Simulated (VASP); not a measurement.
Input of a VASP 6.6.1 run:

The input INCAR:

```
  PREC = Accurate
  ENCUT = 520
  EDIFF = 1E-6
  ISMEAR = 0
  SIGMA = 0.1
  LREAL = False
  LASPH = True
  NELM = 80
  ALGO = Normal
  ISIF = 2
  LWAVE = False
  LCHARG = True
  GGA = PE
  LELF = True
  LVHAR = True
  NBANDS = 14
```

The input KPOINTS:

```
Automatic mesh
0
Gamma
  6 6 6
```

The input POSCAR:

```
BeB2N
1.0
    3.5463808887     -1.5547491359      0.0960324602
    3.5463808887      1.5547491359      0.0960324602
   -0.0792294930      0.0000000000      2.6667885799
Be B N
1 2 1
Direct
    0.0000000000      0.0000000000      0.0000000000
    0.0000000000      0.5000000000      0.5000000000
    0.5000000000      0.0000000000      0.5000000000
    0.5000000000      0.5000000000      0.5000000000
```

Potentials or basis: VASP PAW PBE potentials, release 64 (Be, B, N).

Command:

```bash
$ cat potpaw_PBE.64/Be/POTCAR potpaw_PBE.64/B/POTCAR potpaw_PBE.64/N/POTCAR > POTCAR
$ mpirun -np 1 vasp_std > vasp.out
```

Problem. Estimate the pressure.

Solution. 0.1 GPa.

Stress tensor (GPa, compression positive):
```
-0.04  0.00  0.08
 0.00  0.30  0.00
 0.08  0.00  0.02
```

Caveat: the k points lie up to 0.39 Å⁻¹ apart.

Run time: the PBE single point behind this (4 atoms in its input) needed 53 s of wall time on one MPI rank of AMD EPYC 7R13. The host was shared with other jobs, which can slow a run.
